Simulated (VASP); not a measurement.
Write the native input for VASP 6.6.1 that does the following.

```
Task                   : single point
Functional             : PBEsol
Dispersion             : D4
Potentials or basis    : VASP PAW PBE potentials, release 64 (O, Zr_sv, C)
Cutoff                 : 520 eV
k mesh                 : 12 × 12 × 1
Occupations            : gaussian, width 0.04 eV
Spin                   : no spin polarisation
Dipole correction      : yes
Further INCAR settings : ALGO = Normal; EDIFF = 1e-06; NBANDS = 28; NELMDL = -8
```

The structure of Zr2CO2 lies in POSCAR:

```
Zr2CO2
1.0
    3.2016172037      0.0000000000      0.0000000000
   -1.6008086019      2.7726818316      0.0000000000
    0.0000000000      0.0000000000     25.9400000000
O Zr C
2 2 1
Direct
    0.3333333333      0.6666666667      0.5263703878
    0.0000000000      0.0000000000      0.7071885189
    0.0000000000      0.0000000000      0.5628533035
    0.3333333333      0.6666666667      0.6705493429
    0.6666666667      0.3333333333      0.6166903523
```

One way to write it, as run:

INCAR

```
ALGO     = Normal         # electronic algorithm
DIPOL    = 0.5 0.5 0.617
EDIFF    = 1E-6           # SCF threshold, eV
ENCUT    = 520            # plane-wave cutoff, eV
GGA      = PS             # functional
GGA_COMPAT= F            
IDIPOL   = 3            
ISIF     = 2              # what is computed and relaxed
ISMEAR   = 0              # smearing method
IVDW     = 13             # dispersion correction
LASPH    = T              # aspherical terms in the spheres
LCHARG   = T              # write CHGCAR
LDIPOL   = T            
LELF     = T              # ELF
LREAL    = F              # projectors in reciprocal space
LVACPOTAV= T            
LVHAR    = T            
LWAVE    = F              # write WAVECAR
NBANDS   = 28             # bands
NELM     = 120            # most SCF steps
NELMDL   = -8           
PREC     = Accurate       # precision mode
SIGMA    = 0.04           # smearing width, eV
```

KPOINTS

```
k-points
0
Gamma
  12 12 1
```

Potentials or basis: VASP PAW PBE potentials, release 64 (O, Zr_sv, C).

Run with:

```sh
$ cat potpaw_PBE.64/O/POTCAR potpaw_PBE.64/Zr_sv/POTCAR potpaw_PBE.64/C/POTCAR > POTCAR
$ mpirun -np 1 vasp_std > vasp.out
```

It gave:

The largest force is 0.102 eV/Å and the band gap on the k mesh is 0.73 eV (least direct gap 1.68 eV). The dispersion energy per atom is -0.087 eV and the ionisation potential of the upper face is 5.51 eV.

Caveat: semilocal functionals underestimate gaps, and a narrow one can read as zero; the PAW data sets were made with another functional, which shifts forces and pressure a little.

Wall time 3.8 min on 1 thread of Intel Xeon 8481C (shared host), peak memory 0.39 GiB.
